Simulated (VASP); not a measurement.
# NiO (Fm-3m) in VASP: a series of runs

The runs below take NiO through single point, with PBE.

Program: VASP 6.6.1. These are calculated values, not measurements. Logs are shortened: lines on timing, memory, paths and dates and some standing lists are left out, and cuts for length are marked.

## 1. The cell of the first run

The structure is cubic, space group Fm-3m (No. 225). The conventional cell has a = 4.172 Å, b = 4.172 Å, c = 4.172 Å, α = 90.00°, β = 90.00°, γ = 90.00°. Ni (site symmetry m-3m) has 6 O at 2.09 Å within 2.8 Å. O (site symmetry m-3m) has 6 Ni at 2.09 Å within 2.8 Å.

## 2. Single point, PBE, collinear spin, ferromagnetic start

Input file INCAR:

```
SYSTEM = NiO
PREC = Accurate ; ENCUT = 520
EDIFF = 1E-7 ; ISMEAR = 0
SIGMA = 0.05 ; LREAL = .FALSE.
LASPH = .TRUE. ; NELM = 150
ALGO = Normal ; ISIF = 2
LWAVE = .FALSE. ; LCHARG = .FALSE.
ISPIN = 2 ; MAGMOM = 2 0
LORBIT = 11 ; LMAXMIX = 4
GGA = PE ; NBANDS = 19
```

Input file KPOINTS:

```
Automatic mesh
0
G
  14 14 14
  0 0 0
```

Input file POSCAR:

```
NiO
1.0
    0.0000000000      2.0859016414      2.0859016414
    2.0859016414      0.0000000000      2.0859016414
    2.0859016414      2.0859016414      0.0000000000
Ni O
1 1
Direct
    0.0000000000      0.0000000000      0.0000000000
    0.5000000000      0.5000000000      0.5000000000
```

Potentials or basis: VASP PAW PBE potentials, release 64 (Ni, O).

Run with:

```bash
$ cat potpaw_PBE.64/Ni/POTCAR potpaw_PBE.64/O/POTCAR > POTCAR
$ mpirun -np 1 vasp_std > vasp.out
```

OUTCAR:

```text
SYSTEM = NiO
   PREC = Accurate
   ENCUT = 520
   EDIFF = 1E-7
   ISMEAR = 0
   LREAL = .FALSE.
   LASPH = .TRUE.
   NELM = 150
   ISIF = 2
   ISPIN = 2
   LORBIT = 11
   GGA = PE

 ion  position               nearest neighbor table
   1  0.000  0.000  0.000-   2 2.09   2 2.09   2 2.09   2 2.09   2 2.09   2 2.09
   2  0.500  0.500  0.500-   1 2.09   1 2.09   1 2.09   1 2.09   1 2.09   1 2.09

  LATTYP: Found a face centered cubic cell.
 ALAT       =     4.1718032828

  Lattice vectors:

 A1 = (   0.0000000000,   2.0859016414,   2.0859016414)
 A2 = (   2.0859016414,   0.0000000000,   2.0859016414)
 A3 = (   2.0859016414,   2.0859016414,   0.0000000000)

Analysis of symmetry for initial positions (statically):
=====================================================================
 Subroutine PRICEL returns:
 Original cell was already a primitive cell.

 Routine SETGRP: Setting up the symmetry group for a
 face centered cubic supercell.

 Subroutine GETGRP returns: Found 48 space group operations
 (whereof 48 operations were pure point group operations)
 out of a pool of 48 trial point group operations.

The static configuration has the point symmetry O_h .

Analysis of symmetry for dynamics (positions and initial velocities):
=====================================================================
 Subroutine PRICEL returns:
 Original cell was already a primitive cell.

 Routine SETGRP: Setting up the symmetry group for a
 face centered cubic supercell.

 Subroutine GETGRP returns: Found 48 space group operations
 (whereof 48 operations were pure point group operations)
 out of a pool of 48 trial point group operations.

The dynamic configuration has the point symmetry O_h .

Analysis of structural, dynamic, and magnetic symmetry:
=====================================================================
 Subroutine PRICEL returns:
 Original cell was already a primitive cell.

 Routine SETGRP: Setting up the symmetry group for a
 face centered cubic supercell.

 Subroutine GETGRP returns: Found 48 space group operations
 (whereof 48 operations were pure point group operations)
 out of a pool of 48 trial point group operations.

The overall configuration has the point symmetry O_h .

 Subroutine INISYM returns: Found 48 space group operations
 (whereof 48 operations are pure point group operations),
 and found     1 'primitive' translations

----------------------------------------------------------------------------------------

                                     Primitive cell

  volume of cell :      18.1515

  direct lattice vectors                    reciprocal lattice vectors
     0.000000000  2.085901641  2.085901641    -0.239704495  0.239704495  0.239704495
     2.085901641  0.000000000  2.085901641     0.239704495 -0.239704495  0.239704495
     2.085901641  2.085901641  0.000000000     0.239704495  0.239704495 -0.239704495

  length of vectors
     2.949910391  2.949910391  2.949910391     0.415180364  0.415180364  0.415180364

  position of ions in fractional coordinates (direct lattice)
     0.000000000  0.000000000  0.000000000
     0.500000000  0.500000000  0.500000000

  ion indices of the primitive-cell ions
   primitive index   ion index
                 1           1
                 2           2

----------------------------------------------------------------------------------------

 KPOINTS: Automatic mesh

Automatic generation of k-mesh.
 Grid dimensions read from file:
 generate k-points for:   14   14   14

 Generating k-lattice:

  Cartesian coordinates                     Fractional coordinates (reciprocal lattice)
    -0.017121750  0.017121750  0.017121750     0.071428571  0.000000000  0.000000000
     0.017121750 -0.017121750  0.017121750     0.000000000  0.071428571  0.000000000
     0.017121750  0.017121750 -0.017121750     0.000000000  0.000000000  0.071428571

  Length of vectors
     0.029655740  0.029655740  0.029655740

  Shift w.r.t. Gamma in fractional coordinates (k-lattice)
     0.000000000  0.000000000  0.000000000

 Subroutine IBZKPT returns following result:
 ===========================================

 Found    104 irreducible k-points:

 Following reciprocal coordinates:
            Coordinates               Weight
  0.000000  0.000000  0.000000      1.000000
  0.071429  0.000000  0.000000      8.000000
  0.142857  0.000000  0.000000      8.000000
  0.214286  0.000000  0.000000      8.000000
  0.285714  0.000000  0.000000      8.000000
  0.357143  0.000000  0.000000      8.000000
[... 16 lines left out ...]
  0.214286  0.142857  0.000000     24.000000
  0.285714  0.142857  0.000000     24.000000
 [... further k-points ...]
   k-points           NKPTS =    104   k-points in BZ     NKDIM =    104   number of bands    NBANDS=     19
   number of dos      NEDOS =    301   number of ions     NIONS =      2
   total plane-waves  NPLWV =  13824
   dimension x,y,z NGX =    24 NGY =   24 NGZ =   24
   dimension x,y,z NGXF=    48 NGYF=   48 NGZF=   48
   ions per type =               1   1
   NGX,Y,Z   is equivalent  to a cutoff of  13.53, 13.53, 13.53 a.u.
   NGXF,Y,Z  is equivalent  to a cutoff of  27.05, 27.05, 27.05 a.u.
 SYSTEM =  NiO
   PREC   = accura    normal or accurate (medium, high low for compatibility)
   ISTART =      0    job   : 0-new  1-cont  2-samecut
   ICHARG =      2    charge: 1-file 2-atom 10-const
   ISPIN  =      2    spin polarized calculation?
   LNONCOLLINEAR =      F non collinear calculations
   LSORBIT =      F    spin-orbit coupling
   LASPH  =      T    aspherical Exc in radial PAW
   ENCUT  =  520.0 eV  38.22 Ry    6.18 a.u.   5.48  5.48  5.48*2*pi/ulx,y,z
   NELM   =    150;   NELMIN=  2; NELMDL= -5     # of ELM steps
   EDIFF  = 0.1E-06   stopping-criterion for ELM
   LREAL  =      F    real-space projection
   EDIFFG = 0.1E-05   stopping-criterion for IOM
   NSW    =      0    number of steps for IOM
   IBRION =     -1    ionic relax: 0-MD 1-quasi-New 2-CG
   NFREE  =      0    steps in history (QN), initial steepest desc. (CG)
   ISIF   =      2    stress and relaxation
   ISYM   =      2    0-nonsym 1-usesym 2-fastsym
   POTIM  = 0.5000    time-step for ionic-motion
   TEBEG  =    0.0;   TEEND  =   0.0 temperature during run
   PSTRESS=    0.0 pullay stress
   NELECT =      16.0000    total number of electrons
   NUPDOWN=      -1.0000    fix difference up-down
   EMIN   =  10.00;   EMAX   =-10.00  energy-range for DOS
   EFERMI =   0.00;   METHOD = LEGACY
   ISMEAR =     0;   SIGMA  =   0.05  broadening in eV -4-tet -1-fermi 0-gaus
   EFERMI_NEDOS =   21; number of points for ismear=-14 and -15
   IALGO  =     38    algorithm
   IMIX   =      4    mixing-type and parameters
     AMIX     =   0.40;   BMIX     =  1.00
     AMIX_MAG =   1.60;   BMIX_MAG =  1.00
  volume/ion in A,a.u.               =       9.08        61.25
  Fermi-wavevector in a.u.,A,eV,Ry     =   1.569680  2.966264 33.523312  2.463894
  Thomas-Fermi vector in A             =   2.671526
   LORBIT       =     11    0 simple, 1 ext, 2 COOP (PROOUT), +10 PAW based schemes
   GGA     = PE    functional components
   LHFCALC =     F    Hartree Fock is set to
   AEXX    =    0.0000 exact exchange contribution
   IVDW    =     0    specifies the selected vdW correction
   LEPSILON=     F    determine dielectric tensor
   LRPA    =     F    only Hartree local field effects (RPA)
 spin polarized calculation
 Gauss-broadening in eV      SIGMA  =   0.05
  energy-cutoff  :      520.00
  volume of cell :       18.15
 maximum number of plane-waves:       531
 NGX is ok and might be reduce to    24

 number of electron      16.0000001 magnetization       1.6943042

 Free energy of the ion-electron system (eV)
  ---------------------------------------------------
  ext. energy  EPLUGINS =         0.00000000
  ---------------------------------------------------
  free energy    TOTEN  =       -11.47063415 eV

  energy without entropy =      -11.46920971  energy(sigma->0) =      -11.46992193

 E-fermi :   7.9765     XC(G=0): -12.6998

 val. band max:        7.9675153287   @ k =   0.4286   0.1429   0.0714
 cond. band min:       7.9772052548   @ k =  -0.2143   0.2857   0.0714
 fundamental gap:      0.0096899260
 Fermi energy:         7.9765396915

 spin component 1

 k-point     1 :       0.0000    0.0000    0.0000
  band No.  band energies     occupation
      1     -12.4623      1.00000
      2       4.8623      1.00000
      3       4.8623      1.00000
      4       4.9276      1.00000
      5       4.9276      1.00000
      6       4.9276      1.00000
[... 11 lines left out ...]
     18      33.9222      0.00000
     19      33.9222      0.00000
[... 485 lines left out ...]
 k-point    24 :       0.2857    0.1429    0.0000
  band No.  band energies     occupation
      1     -11.7436      1.00000
      2       1.4590      1.00000
      3       3.0587      1.00000
      4       3.2726      1.00000
      5       5.2905      1.00000
      6       5.5246      1.00000
[... 11 lines left out ...]
     18      38.0237      0.00000
     19      38.8901      0.00000

 [... further k-points ...]

 spin component 2

 k-point     1 :       0.0000    0.0000    0.0000
  band No.  band energies     occupation
      1     -12.0436      1.00000
      2       5.4128      1.00000
      3       5.4128      1.00000
      4       5.4128      1.00000
      5       6.1046      1.00000
      6       6.1048      1.00000
[... 11 lines left out ...]
     18      34.5059      0.00000
     19      34.5061      0.00000
[... 485 lines left out ...]
 k-point    24 :       0.2857    0.1429    0.0000
  band No.  band energies     occupation
      1     -11.3006      1.00000
      2       2.0771      1.00000
      3       3.8287      1.00000
      4       4.0923      1.00000
      5       6.1009      1.00000
      6       6.9412      1.00000
[... 11 lines left out ...]
     18      38.4966      0.00000
     19      39.3940      0.00000

 [... further k-points ...]

------------------------ aborting loop because EDIFF is reached ----------------------------------------

  FORCE on cell =-STRESS in cart. coord.  units (eV):
  Direction    XX          YY          ZZ          XY          YZ          ZX
  --------------------------------------------------------------------------------------
  -------------------------------------------------------------------------------------
  Total        0.5931583      0.5931583      0.5931583     -0.0000000     -0.0000000      0.0000000
  in kB       52.3563930     52.3563930     52.3563930     -0.0000000     -0.0000000      0.0000000
  external PRESSURE =      52.3563930 kB  Pullay stress =       0.0000000 kB

 VOLUME and BASIS-vectors are now :
 -----------------------------------------------------------------------------
  energy-cutoff  :      520.00
  volume of cell :       18.15
      direct lattice vectors                 reciprocal lattice vectors
     0.000000000  2.085901641  2.085901641    -0.239704495  0.239704495  0.239704495
     2.085901641  0.000000000  2.085901641     0.239704495 -0.239704495  0.239704495
     2.085901641  2.085901641  0.000000000     0.239704495  0.239704495 -0.239704495

 POSITION                                       TOTAL-FORCE (eV/Angst)
 -----------------------------------------------------------------------------------
      0.00000      0.00000      0.00000         0.000000      0.000000      0.000000
      2.08590      2.08590      2.08590         0.000000      0.000000      0.000000
 -----------------------------------------------------------------------------------
    total drift:                                0.000000     -0.000000     -0.000000

  FREE ENERGIE OF THE ION-ELECTRON SYSTEM (eV)
  ---------------------------------------------------
  free  energy   TOTEN  =       -11.4706341498 eV

  energy  without entropy=      -11.4692097098  energy(sigma->0) =      -11.46992193

 total charge

# of ion       s       p       d       tot
------------------------------------------
    1        0.333   0.407   8.256   8.995
    2        1.557   3.422   0.000   4.979
--------------------------------------------------
tot          1.890   3.829   8.256  13.974

 magnetization (x)

# of ion       s       p       d       tot
------------------------------------------
    1        0.012   0.015   1.370   1.397
    2        0.028   0.228   0.000   0.255
--------------------------------------------------
tot          0.039   0.243   1.370   1.652
```

It took 1.9 min on 1 thread of Oxide Virtual Turin-like, shared host; peak memory 0.16 GiB.

Results:

| Quantity | Value |
| --- | --- |
| Free energy | -11.4706 eV |
| Pressure | 5.2 GPa |
| Net moment | 1.69 μB per cell |
| Site moments | Ni +1.40; O +0.26 μB |
| Valence electrons inside the program's atomic spheres | Ni 8.99; O 4.98 |

Levels at points of the mesh, in eV from the Fermi level:
Spin up:
```tsv
k point	band 6	band 7	band 8	band 9	band 10	band 11	band 12	band 13
(0.00, 0.00, 0.00)	-3.05	-2.66	-2.66	-2.66	1.52	17.83	18.93	18.93
(0.50, 0.00, 0.00)	-1.96	-1.42	0.29	0.29	5.57	9.97	14.01	14.01
(0.50, 0.50, 0.00)	-2.77	-2.21	-1.65	-1.65	6.13	10.56	12.22	16.61
```
Spin down:
| k point | band 3 | band 4 | band 5 | band 6 | band 7 | band 8 | band 9 | band 10 | band 11 | band 12 |
| --- | --- | --- | --- | --- | --- | --- | --- | --- | --- | --- |
| (0.00, 0.00, 0.00) | -2.56 | -2.56 | -1.87 | -1.87 | -1.87 | -0.66 | -0.66 | 1.86 | 17.78 | 19.14 |
| (0.50, 0.00, 0.00) | -4.88 | -4.88 | -0.98 | -0.98 | -0.60 | 2.17 | 2.17 | 5.74 | 10.47 | 14.28 |
| (0.50, 0.50, 0.00) | -3.92 | -3.92 | -2.86 | -0.78 | -0.78 | -0.23 | 0.31 | 6.57 | 10.89 | 12.47 |

Caveat: the cell stands under pressure; a cell with one magnetic atom can't hold antiferromagnetic order, which such compounds often take; semilocal functionals often make such compounds metallic where correlation or magnetic order opens a gap, which also shifts bond lengths. With open d or f shells a metallic result of PBE can be an artefact of self-interaction; +U or a hybrid may open a gap.

## 3. Single point, PBE, collinear spin, ferromagnetic start (9.42 Å³/atom)

This run uses another cell than the first one, of 9.42 Å³/atom.

Input file INCAR:

```
PREC = Accurate ; ENCUT = 520
EDIFF = 1E-6 ; ISMEAR = 0
SIGMA = 0.05 ; LREAL = False
LASPH = True ; NELM = 150
ALGO = Fast ; ISIF = 2
LWAVE = False ; LCHARG = False
ISPIN = 2 ; MAGMOM = 1.54 0
LORBIT = 11 ; LMAXMIX = 4
GGA = PE ; NBANDS = 19
```

Input file KPOINTS:

```
Automatic mesh
0
Gamma
  14 14 14
```

Input file POSCAR:

```
NiO
1.0
    0.0000000000      2.1115830002      2.1115830002
    2.1115830002      0.0000000000      2.1115830002
    2.1115830002      2.1115830002      0.0000000000
Ni O
1 1
Direct
    0.0000000000      0.0000000000      0.0000000000
    0.5000000000      0.5000000000      0.5000000000
```

Potentials or basis: VASP PAW PBE potentials, release 64 (Ni, O).

Run with:

```bash
$ cat potpaw_PBE.64/Ni/POTCAR potpaw_PBE.64/O/POTCAR > POTCAR
$ mpirun -np 1 vasp_std > vasp.out
```

It took 2.1 min on 1 thread of Oxide Virtual Turin-like, shared host; peak memory 0.15 GiB.

Results (log left out):

* Free energy: -11.4795 eV
* Pressure: -1.3 GPa
* Net moment: 1.78 μB per cell
* Site moments: Ni +1.47; O +0.27 μB
* Valence electrons inside the program's atomic spheres: Ni 8.93; O 4.96

Levels at points of the mesh, in eV from the Fermi level:
Spin up:
```
           k point  band 6  band 7  band 8  band 9  band 10  band 11  band 12  band 13
(0.00, 0.00, 0.00)   -2.84   -2.58   -2.58   -2.58     1.37    17.77    18.69    18.69
(0.50, 0.00, 0.00)   -1.94   -1.42    0.22    0.22     5.55     9.67    13.81    13.81
(0.50, 0.50, 0.00)   -2.79   -2.29   -1.64   -1.64     5.93    10.37    12.10    16.23
```
Spin down:
| k point | band 5 | band 6 | band 7 | band 8 | band 9 | band 10 |
| --- | --- | --- | --- | --- | --- | --- |
| (0.00, 0.00, 0.00) | -1.76 | -1.76 | -1.76 | -0.52 | -0.52 | 1.72 |
| (0.50, 0.00, 0.00) | -0.92 | -0.91 | -0.56 | 2.18 | 2.18 | 5.72 |
| (0.50, 0.50, 0.00) | -2.67 | -0.74 | -0.74 | -0.11 | 0.36 | 6.39 |

Caveat: a cell with one magnetic atom can't hold antiferromagnetic order, which such compounds often take; semilocal functionals often make such compounds metallic where correlation or magnetic order opens a gap, which also shifts bond lengths.
